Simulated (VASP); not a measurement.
Crystal: B.

```
B
1.0
     0.00000    2.15605    3.06023
     1.90443    0.00000    3.06023
     1.90443    2.15605    0.00000
B
3
Direct
  0.31655 0.31655 0.68345
  0.68345 0.68345 0.31655
  0.00000 0.00000 0.00000
```

The cell was generated, and may not be a known phase.

```yaml
Program: VASP 6.6.1
Task: relaxation of cell and atoms
Functional: PBE
Potentials_or_basis: VASP PAW PBE potentials, release 64 (B)
Cutoff: 500 eV
k_mesh: 6 × 6 × 6
Occupations: gaussian, width 0.1 eV
Spin: no spin polarisation
```

At the start: pressure -42.8 GPa; volume 8.38 Å³/atom.

**Question.** How do energy, volume and symmetry change on relaxing?

**Answer.** Over 25 steps the energy falls by 759.0 meV/atom and the volume is 7.19 Å³/atom (-14.2 %); space group Fmmm (No. 69, to 0.1 Å) before and after.

The path:
| step | energy change (eV) | largest force (eV/Å) | pressure (GPa) | volume (Å³) |
| --- | --- | --- | --- | --- |
| 1 | 0.0000 | 0.9266 | -42.78 | 25.13 |
| 2 | -1.3316 | 3.1867 | 29.45 | 17.75 |
| 3 | -1.4436 | 1.4940 | 4.95 | 18.97 |
| 4 | -1.9530 | 2.2163 | 19.71 | 18.44 |
| 5 | -1.9811 | 1.8800 | 25.37 | 18.32 |
| 6 | -2.1143 | 0.4725 | 20.40 | 18.90 |
| 7 | -2.1144 | 0.4309 | 20.43 | 18.89 |
| 8 | -2.1974 | 0.2470 | 7.10 | 19.58 |
| 9 | -2.2121 | 0.1565 | -0.85 | 20.05 |
| 10 | -2.2327 | 0.0881 | -1.02 | 20.16 |
| 11 | -2.2601 | 0.2006 | -1.03 | 20.38 |
| 12 | -2.2640 | 0.3616 | 0.13 | 20.48 |
| 13 | -2.2644 | 0.4155 | 0.75 | 20.53 |
| 14 | -2.2698 | 0.0515 | 1.55 | 20.64 |
| 15 | -2.2698 | 0.0357 | 1.54 | 20.63 |
| 16 | -2.2711 | 0.0626 | 0.80 | 20.76 |
| 17 | -2.2722 | 0.1085 | -0.42 | 21.00 |
| 18 | -2.2731 | 0.0031 | 0.44 | 21.06 |
| 19 | -2.2734 | 0.0933 | 1.50 | 21.12 |
| 20 | -2.2741 | 0.1163 | 1.75 | 21.20 |
| 21 | -2.2754 | 0.1770 | 1.65 | 21.39 |
| 22 | -2.2764 | 0.1189 | 0.63 | 21.53 |
| 23 | -2.2765 | 0.0933 | 0.18 | 21.59 |
| 24 | -2.2769 | 0.0556 | 0.00 | 21.58 |
| 25 | -2.2770 | 0.0158 | -0.20 | 21.56 |

Final structure:
```cif
data_structure
_symmetry_space_group_name_H-M 'P 1'
_symmetry_Int_Tables_number 1
_cell_length_a 3.2729
_cell_length_b 3.1578
_cell_length_c 2.9865
_cell_angle_alpha 64.301
_cell_angle_beta 60.389
_cell_angle_gamma 55.310
_cell_volume 21.56
loop_
_atom_site_label
_atom_site_type_symbol
_atom_site_fract_x
_atom_site_fract_y
_atom_site_fract_z
_atom_site_occupancy
B1 B 0.33325 0.33325 0.66675 1
B2 B 0.66675 0.66675 0.33325 1
B3 B 0.00000 0.00000 0.00000 1
```

Caveat: the k points lie up to 0.41 Å⁻¹ apart in the final cell, too coarse for converged energies and pressures of a metal; an odd number of electrons without spin polarisation forces a metal; a magnetic or distorted state may lie lower.

The PBE cell relaxation behind this (3 atoms in its input) needed 2.5 min (wall time) on one MPI rank of AMD EPYC (Zen 3). The command was `mpirun -np 1 vasp_std > vasp.out`. The host was shared with other jobs, which can slow a run.
